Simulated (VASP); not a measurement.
# TiH (P6_3/mmc) in VASP: further runs

TiH is run at these levels: r2SCAN; tasks: single point.

All numbers are computed with VASP 6.6.1; they aren't measurements. Logs are shortened: lines on timing, memory, paths and dates and some standing lists are left out, and cuts for length are marked.

## 1. The cell of the first run

It takes space group P6_3/mmc (No. 194, hexagonal). The conventional cell has a = 2.878 Å, b = 2.878 Å, c = 5.263 Å, α = 90.00°, β = 90.00°, γ = 120.00°. Ti (site symmetry -3m) has 6 H at 2.12 Å and 8 Ti at 2.63 to 2.88 Å within 2.9 Å. H (site symmetry -6m2) has 6 Ti at 2.12 Å and 6 H at 2.88 Å within 2.9 Å.

## 2. Single point, r2SCAN

Contents of POSCAR:

```
TiH
1.0
    2.8775815200      0.0000000000      0.0000000000
   -1.4387907600      2.4920587000      0.0000000000
    0.0000000000      0.0000000000      5.2632940000
Ti H
2 2
Direct
    0.0000000000      0.0000000000      0.0000000000
    0.0000000000      0.0000000000      0.5000000000
    0.6666666675      0.3333333280      0.7500000000
    0.3333333305      0.6666666680      0.2500000000
```

Contents of INCAR.step1:

```
SYSTEM = TiH
PREC = Accurate
ENCUT = 550
ISMEAR = -1
SIGMA = 0.15
LREAL = .False.
LASPH = .True.
NELM = 120
NBANDS = 21
GGA = PE
ALGO = Normal
EDIFF = 1E-5
LWAVE = .True.
LCHARG = .False.
GGA_COMPAT = .False.
```

Contents of INCAR.step2:

```
SYSTEM = TiH
PREC = Accurate
ENCUT = 550
EDIFF = 1E-6
ISMEAR = -1
SIGMA = 0.15
LREAL = .False.
LASPH = .True.
NELM = 120
ALGO = Normal
ISIF = 2
LWAVE = .False.
LCHARG = .False.
METAGGA = R2SCAN
LMIXTAU = .True.
NBANDS = 21
ISTART = 1
GGA_COMPAT = .False.
```

Contents of KPOINTS:

```
Automatic mesh
0
Gamma
  3 3 2
  0 0 0
```

Potentials or basis: VASP PAW PBE potentials, release 64 (Ti_sv, H).

Command:

```bash
$ cat potpaw_PBE.64/Ti_sv/POTCAR potpaw_PBE.64/H/POTCAR > POTCAR
$ cp INCAR.step1 INCAR
$ mpirun -np 1 vasp_std > vasp.out
$ cp INCAR.step2 INCAR
$ mpirun -np 1 vasp_std > vasp.out
```

OUTCAR:

```text
SYSTEM = TiH
   PREC = Accurate
   ENCUT = 550
   EDIFF = 1E-6
   ISMEAR = -1
   LREAL = .False.
   LASPH = .True.
   NELM = 120
   ISIF = 2
   METAGGA = R2SCAN
   ISTART = 1

 ion  position               nearest neighbor table
   1  0.000  0.000  0.000-   2 2.63   2 2.63
   2  0.000  0.000  0.500-   1 2.63   1 2.63
   3  0.667  0.333  0.750-
   4  0.333  0.667  0.250-

  LATTYP: Found a hexagonal cell.
 ALAT       =     2.8775815200
 C/A-ratio  =     1.8290685992

  Lattice vectors:

 A1 = (   2.8775815200,   0.0000000000,   0.0000000000)
 A2 = (  -1.4387907600,   2.4920587000,   0.0000000000)
 A3 = (   0.0000000000,   0.0000000000,   5.2632940000)

Analysis of symmetry for initial positions (statically):
=====================================================================
 Subroutine PRICEL returns:
 Original cell was already a primitive cell.

 Routine SETGRP: Setting up the symmetry group for a
 hexagonal supercell.

 Subroutine GETGRP returns: Found 24 space group operations
 (whereof 12 operations were pure point group operations)
 out of a pool of 24 trial point group operations.

The static configuration has the point symmetry D_3d.
 The point group associated with its full space group is D_6h.

Analysis of symmetry for dynamics (positions and initial velocities):
=====================================================================
 Subroutine PRICEL returns:
 Original cell was already a primitive cell.

 Routine SETGRP: Setting up the symmetry group for a
 hexagonal supercell.

 Subroutine GETGRP returns: Found 24 space group operations
 (whereof 12 operations were pure point group operations)
 out of a pool of 24 trial point group operations.

The dynamic configuration has the point symmetry D_3d.
 The point group associated with its full space group is D_6h.

 Subroutine INISYM returns: Found 24 space group operations
 (whereof 12 operations are pure point group operations),
 and found     1 'primitive' translations

----------------------------------------------------------------------------------------

                                     Primitive cell

  volume of cell :      37.7436

  direct lattice vectors                    reciprocal lattice vectors
     2.877581520  0.000000000  0.000000000     0.347514047  0.200637328  0.000000000
    -1.438790760  2.492058700  0.000000000     0.000000000  0.401274657  0.000000000
     0.000000000  0.000000000  5.263294000     0.000000000  0.000000000  0.189995087

  length of vectors
     2.877581520  2.877581522  5.263294000     0.401274657  0.401274657  0.189995087

  position of ions in fractional coordinates (direct lattice)
     0.000000000  0.000000000  0.000000000
     0.000000000  0.000000000  0.500000000
     0.666666668  0.333333328  0.750000000
     0.333333330  0.666666668  0.250000000

  ion indices of the primitive-cell ions
   primitive index   ion index
                 1           1
                 2           2
                 3           3
                 4           4

----------------------------------------------------------------------------------------

 KPOINTS: Automatic mesh

Automatic generation of k-mesh.
 Grid dimensions read from file:
 generate k-points for:    3    3    2

 Generating k-lattice:

  Cartesian coordinates                     Fractional coordinates (reciprocal lattice)
     0.115838016  0.066879109  0.000000000     0.333333333  0.000000000  0.000000000
     0.000000000  0.133758219  0.000000000     0.000000000  0.333333333  0.000000000
     0.000000000  0.000000000  0.094997543     0.000000000  0.000000000  0.500000000

  Length of vectors
     0.133758219  0.133758219  0.094997543

  Shift w.r.t. Gamma in fractional coordinates (k-lattice)
     0.000000000  0.000000000  0.000000000

 Subroutine IBZKPT returns following result:
 ===========================================

 Found      6 irreducible k-points:

 Following reciprocal coordinates:
            Coordinates               Weight
  0.000000  0.000000  0.000000      1.000000
  0.333333 -0.000000  0.000000      6.000000
  0.333333  0.333333  0.000000      2.000000
  0.000000  0.000000  0.500000      1.000000
  0.333333 -0.000000  0.500000      6.000000
  0.333333  0.333333  0.500000      2.000000
   k-points           NKPTS =      6   k-points in BZ     NKDIM =      6   number of bands    NBANDS=     21
   number of dos      NEDOS =    301   number of ions     NIONS =      4
   total plane-waves  NPLWV =  23040
   dimension x,y,z NGX =    24 NGY =   24 NGZ =   40
   dimension x,y,z NGXF=    48 NGYF=   48 NGZF=   80
   ions per type =               2   2
   NGX,Y,Z   is equivalent  to a cutoff of  13.87, 13.87, 12.63 a.u.
   NGXF,Y,Z  is equivalent  to a cutoff of  27.73, 27.73, 25.27 a.u.
 SYSTEM =  TiH
   PREC   = accura    normal or accurate (medium, high low for compatibility)
   ISTART =      1    job   : 0-new  1-cont  2-samecut
   ICHARG =      0    charge: 1-file 2-atom 10-const
   ISPIN  =      1    spin polarized calculation?
   LNONCOLLINEAR =      F non collinear calculations
   LSORBIT =      F    spin-orbit coupling
   LASPH  =      T    aspherical Exc in radial PAW
   ENCUT  =  550.0 eV  40.42 Ry    6.36 a.u.   5.50  5.50 10.06*2*pi/ulx,y,z
   NELM   =    120;   NELMIN=  2; NELMDL=  0     # of ELM steps
   EDIFF  = 0.1E-05   stopping-criterion for ELM
   LREAL  =      F    real-space projection
   EDIFFG = 0.1E-04   stopping-criterion for IOM
   NSW    =      0    number of steps for IOM
   IBRION =     -1    ionic relax: 0-MD 1-quasi-New 2-CG
   NFREE  =      0    steps in history (QN), initial steepest desc. (CG)
   ISIF   =      2    stress and relaxation
   ISYM   =      2    0-nonsym 1-usesym 2-fastsym
   POTIM  = 0.5000    time-step for ionic-motion
   TEBEG  =    0.0;   TEEND  =   0.0 temperature during run
   PSTRESS=    0.0 pullay stress
   NELECT =      26.0000    total number of electrons
   NUPDOWN=      -1.0000    fix difference up-down
   EMIN   =  10.00;   EMAX   =-10.00  energy-range for DOS
   EFERMI =   0.00;   METHOD = LEGACY
   ISMEAR =    -1;   SIGMA  =   0.15  broadening in eV -4-tet -1-fermi 0-gaus
   EFERMI_NEDOS =   21; number of points for ismear=-14 and -15
   IALGO  =     38    algorithm
   IMIX   =      4    mixing-type and parameters
     AMIX     =   0.40;   BMIX     =  1.00
     AMIX_MAG =   1.60;   BMIX_MAG =  1.00
  volume/ion in A,a.u.               =       9.44        63.68
  Fermi-wavevector in a.u.,A,eV,Ry     =   1.445833  2.732228 28.442065  2.090433
  Thomas-Fermi vector in A             =   2.563970
   LORBIT       =      0    0 simple, 1 ext, 2 COOP (PROOUT), +10 PAW based schemes
   METAGGA = R2SCAN    functional components
   LHFCALC =     F    Hartree Fock is set to
   AEXX    =    0.0000 exact exchange contribution
   IVDW    =     0    specifies the selected vdW correction
   LEPSILON=     F    determine dielectric tensor
   LRPA    =     F    only Hartree local field effects (RPA)
 non-spin polarized calculation
  energy-cutoff  :      550.00
  volume of cell :       37.74
 maximum number of plane-waves:      1125
 NGX is ok and might be reduce to    24

 number of electron      25.9999992 magnetization

 Free energy of the ion-electron system (eV)
  ---------------------------------------------------
  ext. energy  EPLUGINS =         0.00000000
  ---------------------------------------------------
  free energy    TOTEN  =       -33.49542334 eV

  energy without entropy =      -33.24752190  energy(sigma->0) =      -33.37147262

 E-fermi :   9.1722     XC(G=0): -12.5607

 val. band max:        9.1111996255   @ k =   0.3333  -0.0000   0.5000
 cond. band min:       9.2514711726   @ k =   0.0000   0.0000   0.0000
 fundamental gap:      0.1402715471
 Fermi energy:         9.1721570474

 k-point     1 :       0.0000    0.0000    0.0000
  band No.  band energies     occupation
      1     -50.3984      2.00000
      2     -50.2592      2.00000
      3     -26.0792      2.00000
      4     -25.3250      2.00000
      5     -25.3250      2.00000
      6     -25.2394      2.00000
      7     -25.2394      2.00000
      8     -25.1102      2.00000
      9      -1.3625      2.00000
     10       2.4031      2.00000
     11       5.7601      2.00000
     12       6.8526      2.00000
     13       9.2515      0.74161
     14       9.2515      0.74161
     15       9.9738      0.00950
     16       9.9738      0.00950
     17      10.5157      0.00026
     18      10.5157      0.00026
     19      12.5796      0.00000
     20      12.5796      0.00000
     21      15.6354      0.00000

 k-point     2 :       0.3333   -0.0000    0.0000
  band No.  band energies     occupation
      1     -50.3198      2.00000
      2     -50.1865      2.00000
      3     -25.9689      2.00000
      4     -25.8183      2.00000
      5     -25.6790      2.00000
      6     -25.4332      2.00000
      7     -25.3394      2.00000
      8     -25.0600      2.00000
      9       1.0228      2.00000
     10       2.1844      2.00000
     11       6.7773      2.00000
     12       7.5001      1.99997
     13       7.5425      1.99996
     14       9.7756      0.03517
     15      10.2639      0.00138
     16      11.1742      0.00000
     17      11.2156      0.00000
     18      11.3457      0.00000
     19      11.7891      0.00000
     20      12.3350      0.00000
     21      15.1049      0.00000

 k-point     3 :       0.3333    0.3333    0.0000
  band No.  band energies     occupation
      1     -50.2801      2.00000
      2     -50.1498      2.00000
      3     -25.9132      2.00000
      4     -25.7758      2.00000
      5     -25.7758      2.00000
      6     -25.6442      2.00000
      7     -25.6442      2.00000
      8     -25.0349      2.00000
      9       2.6043      2.00000
     10       2.6043      2.00000
     11       6.8997      2.00000
     12       6.8997      2.00000
     13       7.2766      1.99999
     14       9.2679      0.69130
     15       9.2679      0.69130
     16      11.4003      0.00000
     17      11.4003      0.00000
     18      12.8713      0.00000
     19      13.0936      0.00000
     20      13.0936      0.00000
     21      15.2087      0.00000

 k-point     4 :       0.0000    0.0000    0.5000
  band No.  band energies     occupation
      1     -50.3293      2.00000
      2     -50.3293      2.00000
      3     -25.6067      2.00000
      4     -25.6067      2.00000
      5     -25.2824      2.00000
      6     -25.2824      2.00000
      7     -25.2824      2.00000
      8     -25.2824      2.00000
      9       0.0492      2.00000
     10       0.0492      2.00000
     11       7.3026      1.99999
     12       7.3026      1.99999
     13       9.5983      0.11032
     14       9.5983      0.11032
     15       9.5983      0.11032
     16       9.5983      0.11032
     17      11.4469      0.00000
     18      11.4469      0.00000
     19      11.4469      0.00000
     20      11.4469      0.00000
     21      15.5595      0.00000

 k-point     5 :       0.3333   -0.0000    0.5000
  band No.  band energies     occupation
      1     -50.2537      2.00000
      2     -50.2537      2.00000
      3     -25.7507      2.00000
      4     -25.7507      2.00000
      5     -25.5229      2.00000
      6     -25.5229      2.00000
      7     -25.3865      2.00000
      8     -25.3865      2.00000
      9       1.6558      2.00000
     10       1.6558      2.00000
     11       7.0622      2.00000
     12       7.0622      2.00000
     13       9.1112      1.20044
     14       9.1112      1.20044
     15      10.6503      0.00011
     16      10.6503      0.00011
     17      10.7967      0.00004
     18      10.7967      0.00004
     19      11.6547      0.00000
     20      11.6547      0.00000
     21      15.5467      0.00000

 k-point     6 :       0.3333    0.3333    0.5000
  band No.  band energies     occupation
      1     -50.2155      2.00000
      2     -50.2155      2.00000
      3     -25.7145      2.00000
      4     -25.7145      2.00000
      5     -25.7063      2.00000
      6     -25.7063      2.00000
      7     -25.4832      2.00000
      8     -25.4832      2.00000
      9       2.6435      2.00000
     10       2.6435      2.00000
     11       7.0196      2.00000
     12       7.0196      2.00000
     13       9.5920      0.11477
     14       9.5920      0.11477
     15       9.7488      0.04191
     16       9.7488      0.04191
     17       9.9732      0.00954
     18       9.9732      0.00954
     19      14.1214      0.00000
     20      14.1214      0.00000
     21      15.6254      0.00000

------------------------ aborting loop because EDIFF is reached ----------------------------------------

  FORCE on cell =-STRESS in cart. coord.  units (eV):
  Direction    XX          YY          ZZ          XY          YZ          ZX
  --------------------------------------------------------------------------------------
  -------------------------------------------------------------------------------------
  Total       -0.7255851     -0.7255851      0.8039642      0.0000000      0.0000000      0.0000000
  in kB      -30.8003343    -30.8003344     34.1274428      0.0000000      0.0000000      0.0000000
  external PRESSURE =      -9.1577420 kB  Pullay stress =       0.0000000 kB

 VOLUME and BASIS-vectors are now :
 -----------------------------------------------------------------------------
  energy-cutoff  :      550.00
  volume of cell :       37.74
      direct lattice vectors                 reciprocal lattice vectors
     2.877581520  0.000000000  0.000000000     0.347514047  0.200637328  0.000000000
    -1.438790760  2.492058700  0.000000000     0.000000000  0.401274657  0.000000000
     0.000000000  0.000000000  5.263294000     0.000000000  0.000000000  0.189995087

 POSITION                                       TOTAL-FORCE (eV/Angst)
 -----------------------------------------------------------------------------------
      0.00000      0.00000      0.00000         0.000000      0.000000      0.000000
      0.00000      0.00000      2.63165         0.000000      0.000000      0.000000
      1.43879      0.83069      3.94747        -0.000000      0.000000     -0.000000
     -0.00000      1.66137      1.31582        -0.000000      0.000000      0.000000
 -----------------------------------------------------------------------------------
    total drift:                                0.000000      0.000000     -0.000000

  FREE ENERGIE OF THE ION-ELECTRON SYSTEM (eV)
  ---------------------------------------------------
  free  energy   TOTEN  =       -33.4954233380 eV

  energy  without entropy=      -33.2475218955  energy(sigma->0) =      -33.37147262
```

It took 58 s on 1 thread of Intel Xeon 8481C, shared host; peak memory 0.16 GiB.

Results:

- Free energy: -33.4954 eV
- Pressure: -0.9 GPa
- Band gap on the k mesh: zero (bands 13 and 14 overlap by 0.49 eV)

Caveat: the k points lie up to 0.84 Å⁻¹ apart, too coarse for converged energies, forces and pressures; the PAW data sets were made with another functional, which shifts forces and pressure a little.

(Continued in part 2 of 2.)

The gap in the log of VASP goes by the Fermi energy; the results here count the filled bands.